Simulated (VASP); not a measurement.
Wanted: the native input for a VASP 6.6.1 run.

```
Task                   : single point
Functional             : PBEsol
Potentials or basis    : VASP PAW PBE potentials, release 64 (Ta_sv_GW, N_h)
Cutoff                 : 1330 eV
k mesh                 : 10 × 10 × 4
Occupations            : fermi-dirac, width 0.05 eV
Spin                   : no spin polarisation
Hubbard terms          : Ta d U = 6.0 eV
Dipole correction      : no
Further INCAR settings : ALGO = Normal; EDIFF = 1e-06; NBANDS = 30
```

The structure of Ta3N lies in POSCAR:

```
Ta3N
1.0
    2.9959233389      0.0000000000      0.0000000000
   -1.4979616695      2.5945457193      0.0000000000
    0.0000000000      0.0000000000      7.6615764974
Ta N
3 1
Direct
    0.6666666667      0.3333333333      0.8261746816
    0.3333333333      0.6666666667      0.1738253184
    0.0000000000      0.0000000000      0.5000000000
    0.0000000000      0.0000000000      0.0000000000
```

One way to write it, as run:

INCAR

```
SYSTEM = Ta3N
PREC = Accurate
ENCUT = 1330
EDIFF = 1E-6
ISMEAR = -1
SIGMA = 0.05
LREAL = .False.
LASPH = .True.
NELM = 200
ALGO = Normal
ISIF = 2
LWAVE = .False.
LCHARG = .True.
LMAXMIX = 4
LDAU = .True.
LDAUTYPE = 2
LDAUL = 2 -1
LDAUU = 6 0
LDAUJ = 0 0
LDAUPRINT = 1
GGA = PS
LELF = .True.
LVHAR = .True.
NBANDS = 30
GGA_COMPAT = .False.
```

KPOINTS

```
Automatic mesh
0
Gamma
  10 10 4
  0 0 0
```

Potentials or basis: VASP PAW PBE potentials, release 64 (Ta_sv_GW, N_h).

Run with:

```bash
$ cat potpaw_PBE.64/Ta_sv_GW/POTCAR potpaw_PBE.64/N_h/POTCAR > POTCAR
$ mpirun -np 1 vasp_std > vasp.out
```

It gave:

| Item | Value |
| --- | --- |
| Pressure | 13.2 GPa |
| Largest force | 0.604 eV/Å |
| Band gap on the k mesh | zero (bands 22 and 23 overlap by 0.59 eV) |

Caveat: the cell stands under pressure; the PAW data sets were made with another functional, which shifts forces and pressure a little; spin-orbit coupling is left out, which moves the levels of the heavy elements; U without spin polarisation on a metal has little footing.

Wall time 4.8 min on 1 thread of Intel(R) Xeon(R) Platinum 8559C (Emerald Rapids) (shared host), peak memory 0.56 GiB.
